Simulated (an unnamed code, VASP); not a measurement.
# Ba in VASP and in the unnamed code

Contents of INCAR:

```
  ALGO = Fast
  EDIFF = 1E-6
  ENCUT = 520
  GGA = PE
  ISIF = 2
  ISMEAR = 0
  LASPH = True
  LCHARG = True
  LELF = True
  LREAL = False
  LVHAR = True
  LWAVE = False
  NBANDS = 11
  NELM = 60
  PREC = Accurate
  SIGMA = 0.15
```

File KPOINTS:

```
k-points
0
Gamma
  14 14 14
```

The input POSCAR:

```
Ba
1.0
   -2.4250000000      2.4250000000      2.4625000000
    2.4250000000     -2.4250000000      2.4625000000
    2.4250000000      2.4250000000     -2.4625000000
Ba
1
Direct
    0.0000000000      0.0000000000      0.0000000000
```

Input for the unnamed code:

```yaml
crystal:
  lattice:
    - [-2.425, 2.425, 2.4625]
    - [2.425, -2.425, 2.4625]
    - [2.425, 2.425, -2.4625]
  atoms:
    - { symbol: Ba, position: [0.0, 0.0, 0.0] }
basis:
  ecutwfc: 420
kpoints:
  mp_grid: { grid: [14, 14, 14] }
hamiltonian:
  xc: pbe
scf:
  occupations: { method: gaussian, width: 0.15 }
output:
  forces: true
  stress: true
  eigenvalues: true
  write_density: true
  write_potential: true
  elf: true
  volumetric_format: npy
```

Change from the starting cell: strain -0.030 along x and y, -0.015 along z, atoms carried along.

Alike in both runs: task single point; functional PBE; k mesh 14 × 14 × 14; occupations gaussian, width 0.15 eV; no spin polarisation.

|  | VASP | unnamed code |
| --- | --- | --- |
| version | VASP 6.6.1 | unnamed code |
| potentials or method | VASP PAW PBE potentials, release 64 (Ba_sv) | scalar-relativistic, plane waves, PAW |
| plane-wave cutoff (eV) | 520 | 420 |
| valence electrons in the cell | 10 | 10 |

```csv
,VASP,unnamed code,unnamed code less VASP
gap on the k mesh at the Fermi level (eV),none,none,-
pressure (GPa),0.9,0.9,-0.08
"traceless stress, the component that is largest in VASP (GPa)",-0.06,-0.06,+0.001
```

A gap of «none» marks a metal or a gap that the smearing closes. With one functional, cell and mesh, what is left measures potentials, basis and numerics.

Neither program's run includes spin-orbit coupling.

How long it took:

|  | VASP | unnamed code |
| --- | --- | --- |
| wall time | not given | 9.4 s |
| run on | 1 core | 1 thread |
| processor | AMD EPYC 9R45 (Zen 5) | virtual AMD Turin (Zen 5) |
| launch command | `mpirun -np 1 vasp_std > vasp.out` | `dft run input.yaml --threads 1 --pin off --max-ram 2560MiB --backend cpu --events-out ev --progress --plain --runs-dir out` |

Each run was timed once on a host shared with other jobs, which can slow it. A time includes anything else that the run computed. The unnamed code was a development build. These times show the scale of the cost.
